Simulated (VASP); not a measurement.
Wanted: the native input for a VASP 6.6.1 run.

- Task: single point
- Functional: PBEsol
- Potentials or basis: VASP PAW PBE potentials, release 64 (Os_sv_GW, H)
- Cutoff: 420 eV
- k mesh: 4 × 3 × 4
- Occupations: gaussian, width 0.05 eV
- Spin: no spin polarisation
- Dipole correction: no
- Further INCAR settings: ALGO = Normal; EDIFF = 1e-06; NBANDS = 108

The structure of HOs12 (a cell with a defect) lies in POSCAR:

```
HOs12
1.0
    5.4800000000      0.0000000000      0.0000000000
   -4.1100000000      7.1187290000      0.0000000000
    0.0000000000      0.0000000000      4.3264600000
Os H
12 1
Direct
   -0.0129373756     -0.0158386420      0.0050260490
    0.1649131497      0.2219890657      0.4938913107
   -0.0085843979      0.3402641118      0.0037515659
    0.1643913331      0.5557723858      0.5004393892
    0.0044995003      0.6694088228     -0.0006349302
    0.1648211212      0.8872870424      0.5005632781
    0.5002117602      0.0009560695     -0.0004650453
    0.6664563514      0.2235622398      0.5009259302
    0.5209488683      0.3424366906      0.0047681014
    0.6680902881      0.5568361993      0.5008494242
    0.4977823480      0.6672604056     -0.0002050175
    0.6625423808      0.8867567511      0.4999778110
    0.1673951739      0.2200894289     -0.0622196900
```

These files were run (other wordings do the same):

INCAR

```
SYSTEM = HOs12
  PREC = Accurate
  ENCUT = 420
  EDIFF = 1E-6
  ISMEAR = 0
  SIGMA = 0.05
  LREAL = .False.
  LASPH = .True.
  NELM = 120
  ALGO = Normal
  ISIF = 2
  LWAVE = .False.
  LCHARG = .False.
  GGA = PS
  NBANDS = 108
  GGA_COMPAT = .False.
```

KPOINTS

```
Automatic mesh
0
Gamma
  4 3 4
  0 0 0
```

Potentials or basis: VASP PAW PBE potentials, release 64 (Os_sv_GW, H).

Run with:

```console
$ cat potpaw_PBE.64/Os_sv_GW/POTCAR potpaw_PBE.64/H/POTCAR > POTCAR
$ mpirun -np 1 vasp_std > vasp.out
```

Results of the run:

| Quantity | Value |
| --- | --- |
| Pressure | 1.2 GPa |
| Largest force | 0.762 eV/Å |
| Band gap on the k mesh | zero (an odd number of electrons rules out a gap without spin polarisation) |

Caveat: the k points lie up to 0.36 Å⁻¹ apart, too coarse for converged energies and pressures of a metal; the PAW data sets were made with another functional, which shifts forces and pressure a little; spin-orbit coupling is left out, which moves the levels of the heavy elements.

Wall time 17 min on 1 thread of AMD EPYC 7571 (shared host), peak memory 0.37 GiB.
